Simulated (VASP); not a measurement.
# Li3Cl2 (P1) in VASP: relaxation of cell and atoms with PBE

Aim: the relaxation of cell and atoms of Li3Cl2 with PBE.

Program: VASP 6.6.1. These are calculated values, not measurements. Logs are shortened: lines on timing, memory, paths and dates and some standing lists are left out, and cuts for length are marked.

## 1. The cell of the first run

The typed cell holds 5 atoms: a = 3.468 Å, b = 3.476 Å, c = 8.770 Å, α = 92.72°, β = 90.17°, γ = 117.73°.

## 2. Relaxation of cell and atoms, PBE

INCAR

```
SYSTEM = Li3Cl2
ALGO = Normal ; EDIFF = 1E-6
EDIFFG = -0.015 ; ENCUT = 600
GGA = PE ; IBRION = 2
ISIF = 3 ; ISMEAR = 0
LASPH = .True. ; LCHARG = .False.
LREAL = .False. ; LWAVE = .False.
NELM = 60 ; NSW = 100
PREC = Accurate ; SIGMA = 0.1
```

KPOINTS

```
k-points
0
Gamma
  6 6 4
  0 0 0
```

POSCAR

```
Li3Cl2
1.0
    3.4671484004      0.0664167107     -0.0043022730
   -1.6760556414      3.0440734215     -0.0826767904
   -0.0106941724     -0.2434767197      8.7661900227
Li Cl
3 2
Direct
    0.0510854215      0.0393425156      0.0073735147
    0.3104275582      0.6811357819      0.6589607803
    0.6743033656      0.3300370581      0.3481425330
    0.3162283058      0.6198056409      0.1634485243
    0.6479553489      0.3296790036      0.8220746477
```

Potentials or basis: VASP PAW PBE potentials, release 64 (Li_sv, Cl).

Run with:

```console
> cat potpaw_PBE.64/Li_sv/POTCAR potpaw_PBE.64/Cl/POTCAR > POTCAR
> mpirun -np 1 vasp_std > vasp.out
```

OUTCAR:

```text
SYSTEM = Li3Cl2
   EDIFF = 1E-6
   EDIFFG = -0.015
   ENCUT = 600
   GGA = PE
   IBRION = 2
   ISIF = 3
   ISMEAR = 0
   LASPH = .True.
   LREAL = .False.
   NELM = 60
   NSW = 100
   PREC = Accurate

 ion  position               nearest neighbor table
   1  0.051  0.039  0.007-   4 2.19   5 2.49   4 2.51
   2  0.310  0.681  0.659-   5 2.39   5 2.53   5 2.53
   3  0.674  0.330  0.348-   4 2.55   4 2.59
   4  0.316  0.620  0.163-   1 2.19   1 2.51   3 2.55   3 2.59
   5  0.648  0.330  0.822-   2 2.39   1 2.49   2 2.53   2 2.53

  LATTYP: Found a triclinic cell.
 ALAT       =     3.5903659272
 B/A-ratio  =     0.9658589739
 C/A-ratio  =     2.4425301748
 COS(alpha) =     0.0029911436
 COS(beta)  =     0.0488776482
 COS(gamma) =     0.5153915739

  Lattice vectors:

 A1 = (   1.7910927590,   3.1104901322,  -0.0869790634)
 A2 = (   3.4671484004,   0.0664167107,  -0.0043022730)
 A3 = (   0.0106941724,   0.2434767197,  -8.7661900227)

Analysis of symmetry for initial positions (statically):
=====================================================================
 Subroutine PRICEL returns:
 Original cell was already a primitive cell.

 Routine SETGRP: Setting up the symmetry group for a
 triclinic supercell.

 Subroutine GETGRP returns: Found  1 space group operations
 (whereof  1 operations were pure point group operations)
 out of a pool of  2 trial point group operations.

The static configuration has the point symmetry C_1 .

Analysis of symmetry for dynamics (positions and initial velocities):
=====================================================================
 Subroutine PRICEL returns:
 Original cell was already a primitive cell.

 Routine SETGRP: Setting up the symmetry group for a
 triclinic supercell.

 Subroutine GETGRP returns: Found  1 space group operations
 (whereof  1 operations were pure point group operations)
 out of a pool of  2 trial point group operations.

The dynamic configuration has the point symmetry C_1 .

 Subroutine INISYM returns: Found  1 space group operations
 (whereof  1 operations are pure point group operations),
 and found     1 'primitive' translations

----------------------------------------------------------------------------------------

                                     Primitive cell

  volume of cell :      93.4248

  direct lattice vectors                    reciprocal lattice vectors
     3.467148400  0.066416711 -0.004302273     0.285414526  0.157276288  0.004716460
    -1.676055641  3.044073421 -0.082676790    -0.006220768  0.325327262  0.009028220
    -0.010694172 -0.243476720  8.766190023     0.000081406  0.003145455  0.114162106

  length of vectors
     3.467787150  3.475971945  8.769577116     0.325913374  0.325511957  0.114205460

  position of ions in fractional coordinates (direct lattice)
     0.051085421  0.039342516  0.007373515
     0.310427558  0.681135782  0.658960780
     0.674303366  0.330037058  0.348142533
     0.316228306  0.619805641  0.163448524
     0.647955349  0.329679004  0.822074648

  ion indices of the primitive-cell ions
   primitive index   ion index
                 1           1
                 2           2
                 3           3
                 4           4
                 5           5

----------------------------------------------------------------------------------------

 KPOINTS: k-points

Automatic generation of k-mesh.
 Grid dimensions read from file:
 generate k-points for:    6    6    4

 Generating k-lattice:

  Cartesian coordinates                     Fractional coordinates (reciprocal lattice)
     0.047569088  0.026212715  0.000786077     0.166666667 -0.000000000  0.000000000
    -0.001036795  0.054221210  0.001504703    -0.000000000  0.166666667  0.000000000
     0.000020351  0.000786364  0.028540527    -0.000000000 -0.000000000  0.250000000

  Length of vectors
     0.054318896  0.054251993  0.028551365

  Shift w.r.t. Gamma in fractional coordinates (k-lattice)
     0.000000000  0.000000000  0.000000000

 Subroutine IBZKPT returns following result:
 ===========================================

 Found     76 irreducible k-points:

 Following reciprocal coordinates:
            Coordinates               Weight
  0.000000  0.000000  0.000000      1.000000
  0.166667  0.000000  0.000000      2.000000
  0.333333 -0.000000  0.000000      2.000000
  0.500000  0.000000  0.000000      1.000000
 -0.000000  0.166667  0.000000      2.000000
  0.166667  0.166667  0.000000      2.000000
[... 16 lines left out ...]
  0.333333  0.000000  0.250000      2.000000
  0.500000  0.000000  0.250000      2.000000
 [... further k-points ...]
   k-points           NKPTS =     76   k-points in BZ     NKDIM =     76   number of bands    NBANDS=     15
   number of dos      NEDOS =    301   number of ions     NIONS =      5
   total plane-waves  NPLWV =  54880
   dimension x,y,z NGX =    28 NGY =   28 NGZ =   70
   dimension x,y,z NGXF=    56 NGYF=   56 NGZF=  140
   ions per type =               3   2
   NGX,Y,Z   is equivalent  to a cutoff of  13.42, 13.39, 13.27 a.u.
   NGXF,Y,Z  is equivalent  to a cutoff of  26.85, 26.78, 26.54 a.u.
 SYSTEM =  Li3Cl2
   PREC   = accura    normal or accurate (medium, high low for compatibility)
   ISTART =      0    job   : 0-new  1-cont  2-samecut
   ICHARG =      2    charge: 1-file 2-atom 10-const
   ISPIN  =      1    spin polarized calculation?
   LNONCOLLINEAR =      F non collinear calculations
   LSORBIT =      F    spin-orbit coupling
   LASPH  =      T    aspherical Exc in radial PAW
   ENCUT  =  600.0 eV  44.10 Ry    6.64 a.u.   6.93  6.94 17.52*2*pi/ulx,y,z
   NELM   =     60;   NELMIN=  2; NELMDL= -5     # of ELM steps
   EDIFF  = 0.1E-05   stopping-criterion for ELM
   LREAL  =      F    real-space projection
   EDIFFG = -.1E-01   stopping-criterion for IOM
   NSW    =    100    number of steps for IOM
   IBRION =      2    ionic relax: 0-MD 1-quasi-New 2-CG
   NFREE  =      1    steps in history (QN), initial steepest desc. (CG)
   ISIF   =      3    stress and relaxation
   ISYM   =      2    0-nonsym 1-usesym 2-fastsym
   POTIM  = 0.5000    time-step for ionic-motion
   TEBEG  =    0.0;   TEEND  =   0.0 temperature during run
   PSTRESS=    0.0 pullay stress
   NELECT =      23.0000    total number of electrons
   NUPDOWN=      -1.0000    fix difference up-down
   EMIN   =  10.00;   EMAX   =-10.00  energy-range for DOS
   EFERMI =   0.00;   METHOD = LEGACY
   ISMEAR =     0;   SIGMA  =   0.10  broadening in eV -4-tet -1-fermi 0-gaus
   EFERMI_NEDOS =   21; number of points for ismear=-14 and -15
   IALGO  =     38    algorithm
   IMIX   =      4    mixing-type and parameters
     AMIX     =   0.40;   BMIX     =  1.00
     AMIX_MAG =   1.60;   BMIX_MAG =  1.00
  volume/ion in A,a.u.               =      18.68       126.09
  Fermi-wavevector in a.u.,A,eV,Ry     =   1.026038  1.938930 14.323583  1.052754
  Thomas-Fermi vector in A             =   2.159910
   LORBIT       =      0    0 simple, 1 ext, 2 COOP (PROOUT), +10 PAW based schemes
   GGA     = PE    functional components
   LHFCALC =     F    Hartree Fock is set to
   AEXX    =    0.0000 exact exchange contribution
   IVDW    =     0    specifies the selected vdW correction
   LEPSILON=     F    determine dielectric tensor
   LRPA    =     F    only Hartree local field effects (RPA)
 conjugate gradient relaxation of ions
 non-spin polarized calculation
 Gauss-broadening in eV      SIGMA  =   0.10
  energy-cutoff  :      600.00
  volume of cell :       93.42
 maximum number of plane-waves:      3136
   NGX = 13   NGY = 13   NGZ = 35

--------------------------------------- Ionic step        1  -------------------------------------------

 number of electron      23.0000003 magnetization

 Free energy of the ion-electron system (eV)
  ---------------------------------------------------
  ext. energy  EPLUGINS =         0.00000000
  ---------------------------------------------------
  free energy    TOTEN  =       -16.13923338 eV

  energy without entropy =      -16.13494167  energy(sigma->0) =      -16.13708753

------------------------ aborting loop because EDIFF is reached ----------------------------------------

  FORCE on cell =-STRESS in cart. coord.  units (eV):
  Direction    XX          YY          ZZ          XY          YZ          ZX
  --------------------------------------------------------------------------------------
  -------------------------------------------------------------------------------------
  Total        0.7378197      0.8198172      0.7468436     -0.3808749      1.0325451     -0.1799853
  in kB       12.6531490     14.0593547     12.8079039     -6.5317681     17.7075069     -3.0866366
  external PRESSURE =      13.1734692 kB  Pullay stress =       0.0000000 kB
[... 98 lines left out ...]
  FREE ENERGIE OF THE ION-ELECTRON SYSTEM (eV)
  ---------------------------------------------------
  free  energy   TOTEN  =       -16.2377351080 eV

  energy  without entropy=      -16.2333439579  energy(sigma->0) =      -16.23553953

[... ionic steps 4 to 16 ...]

--------------------------------------- Ionic step       17  -------------------------------------------

 number of electron      22.9999993 magnetization

------------------------ aborting loop because EDIFF is reached ----------------------------------------

  FORCE on cell =-STRESS in cart. coord.  units (eV):
  Direction    XX          YY          ZZ          XY          YZ          ZX
  --------------------------------------------------------------------------------------
  -------------------------------------------------------------------------------------
  Total       -0.0047951     -0.0265492      0.0264608      0.0038459      0.0034452     -0.0060904
  in kB       -0.0796929     -0.4412351      0.4397667      0.0639171      0.0572571     -0.1012201
  external PRESSURE =      -0.0270538 kB  Pullay stress =       0.0000000 kB
[... 63 lines left out ...]
  energy  without entropy=      -16.2684854652  energy(sigma->0) =      -16.27067060

--------------------------------------- Ionic step       19  -------------------------------------------

 number of electron      22.9999997 magnetization

 Free energy of the ion-electron system (eV)
  ---------------------------------------------------
  ext. energy  EPLUGINS =         0.00000000
  ---------------------------------------------------
  free energy    TOTEN  =       -16.27299838 eV

  energy without entropy =      -16.26861383  energy(sigma->0) =      -16.27080610

 E-fermi :   3.3892     XC(G=0):  -7.9740

 val. band max:        3.3866781053   @ k =   0.3333  -0.3333   0.2500
 cond. band min:       4.1741520219   @ k =   0.3333   0.1667   0.2500
 fundamental gap:      0.7874739166
 Fermi energy:         3.3891572517

 k-point     1 :       0.0000    0.0000    0.0000
  band No.  band energies     occupation
      1     -44.4243      2.00000
      2     -44.1563      2.00000
      3     -44.1543      2.00000
      4     -14.3072      2.00000
      5     -14.0410      2.00000
      6      -3.4053      2.00000
      7      -1.9967      2.00000
      8      -1.0333      2.00000
      9      -1.0297      2.00000
     10      -0.9243      2.00000
     11      -0.9127      2.00000
     12       1.8138      2.00000
     13       6.1022      0.00000
     14       6.3085      0.00000
     15       7.7575      0.00000
[... 397 lines left out ...]
 k-point    24 :       0.5000    0.0000    0.2500
  band No.  band energies     occupation
      1     -44.4221      2.00000
      2     -44.1539      2.00000
      3     -44.1526      2.00000
      4     -13.7472      2.00000
      5     -13.6246      2.00000
      6      -3.6964      2.00000
      7      -3.6767      2.00000
      8      -2.3700      2.00000
      9      -1.9111      2.00000
     10      -1.7902      2.00000
     11      -1.4039      2.00000
     12       4.4542      0.00000
     13       5.3225      0.00000
     14       6.5241      0.00000
     15       7.3531      0.00000

 [... further k-points ...]

------------------------ aborting loop because EDIFF is reached ----------------------------------------

  FORCE on cell =-STRESS in cart. coord.  units (eV):
  Direction    XX          YY          ZZ          XY          YZ          ZX
  --------------------------------------------------------------------------------------
  -------------------------------------------------------------------------------------
  Total        0.0084244      0.0140577      0.0009262      0.0049559     -0.0045537     -0.0054989
  in kB        0.1401545      0.2338752      0.0154091      0.0824498     -0.0757594     -0.0914835
  external PRESSURE =       0.1298130 kB  Pullay stress =       0.0000000 kB
[... 20 lines left out ...]
  FREE ENERGIE OF THE ION-ELECTRON SYSTEM (eV)
  ---------------------------------------------------
  free  energy   TOTEN  =       -16.2729983758 eV

  energy  without entropy=      -16.2686138324  energy(sigma->0) =      -16.27080610

 reached required accuracy - stopping structural energy minimisation
```

Run time: 21 min. Hardware: 1 thread of Intel Xeon 8259CL, shared host; peak memory 0.29 GiB.

What came out:

| Property | Result |
| --- | --- |
| Free energy | -16.2730 eV |
| Relaxed volume | 19.26 Å³/atom |
| Relaxed cell | a = 3.548 Å, b = 3.548 Å, c = 8.833 Å, α = 89.33°, β = 90.68°, γ = 119.96° |
| Space group after relaxing (to 0.1 Å) | C2/m (No. 12) |
| Energy gained by relaxing | 26.8 meV/atom |
| Ionic steps | 19 |
| Pressure after relaxing | 0.0 GPa |
| Largest force after relaxing | 0.010 eV/Å |
| Band gap on the k mesh | zero (an odd number of electrons rules out a gap without spin polarisation) |

Forces on the atoms (eV/Å):
```
Li   0.004  0.000  0.004
Li   0.007 -0.004 -0.005
Li  -0.007  0.004 -0.005
Cl  -0.007 -0.001  0.003
Cl   0.002  0.001  0.003
```

Step by step:
| step | energy change (eV) | largest force (eV/Å) | pressure (GPa) | volume (Å³) |
| --- | --- | --- | --- | --- |
| 1 | 0.0000 | 0.7712 | 1.32 | 93.42 |
| 2 | -0.0696 | 0.3779 | 0.39 | 95.51 |
| 3 | -0.0985 | 0.1573 | -0.28 | 97.52 |
| 4 | -0.1029 | 0.1303 | -0.55 | 98.49 |
| 5 | -0.1033 | 0.1297 | -0.64 | 98.85 |
| 6 | -0.1138 | 0.1114 | -0.36 | 97.65 |
| 7 | -0.1228 | 0.1048 | 0.24 | 95.35 |
| 8 | -0.1228 | 0.1050 | 0.28 | 95.17 |
| 9 | -0.1264 | 0.0883 | 0.17 | 95.57 |
| 10 | -0.1295 | 0.0612 | -0.01 | 96.28 |
| 11 | -0.1297 | 0.0554 | -0.05 | 96.44 |
| 12 | -0.1317 | 0.0402 | -0.03 | 96.42 |
| 13 | -0.1329 | 0.0215 | 0.01 | 96.39 |
| 14 | -0.1329 | 0.0202 | 0.02 | 96.38 |
| 15 | -0.1332 | 0.0185 | -0.01 | 96.48 |
| 16 | -0.1334 | 0.0171 | -0.05 | 96.61 |
| 17 | -0.1335 | 0.0163 | 0.00 | 96.40 |
| 18 | -0.1336 | 0.0171 | 0.06 | 96.15 |
| 19 | -0.1338 | 0.0096 | 0.01 | 96.30 |

Final structure:
```
Li Cl
1.0
     3.54752    0.00128   -0.02018
    -1.77296    3.07296    0.02072
    -0.05482    0.02872    8.83261
Li Cl
3 2
Direct
  0.99921 0.99995 0.99990
  0.32457 0.67353 0.66104
  0.67550 0.32647 0.33946
  0.33899 0.66351 0.17082
  0.66173 0.33654 0.82878
```

Levels at points of the mesh, in eV from the Fermi level:
```tsv
k point	band 8	band 9	band 10	band 11	band 12	band 13	band 14	band 15
(0.00, 0.00, 0.00)	-4.42	-4.42	-4.31	-4.30	-1.58	2.71	2.92	4.37
(0.50, 0.00, 0.00)	-5.77	-5.30	-5.18	-4.79	1.31	1.71	3.06	3.94
(0.00, 0.50, 0.00)	-5.76	-5.30	-5.18	-4.79	1.31	1.71	3.04	3.94
(0.50, 0.50, 0.00)	-5.75	-5.31	-5.19	-4.80	1.34	1.82	2.85	3.94
(0.00, 0.00, 0.50)	-4.42	-4.42	-4.31	-4.30	-1.29	2.08	2.89	5.03
(0.50, 0.00, 0.50)	-5.75	-5.30	-5.18	-4.79	0.93	1.97	3.54	3.94
(0.00, 0.50, 0.50)	-5.74	-5.31	-5.18	-4.80	0.93	1.97	3.55	3.94
(0.50, 0.50, 0.50)	-5.74	-5.31	-5.19	-4.80	0.92	1.94	3.56	3.98
```

Caveat: the cutoff is under 1.25 times the usual one of these potentials, so pressure, stress and relaxed cells hold a basis-set (Pulay) error.

The gap in the log of VASP goes by the Fermi energy; the results here count the filled bands.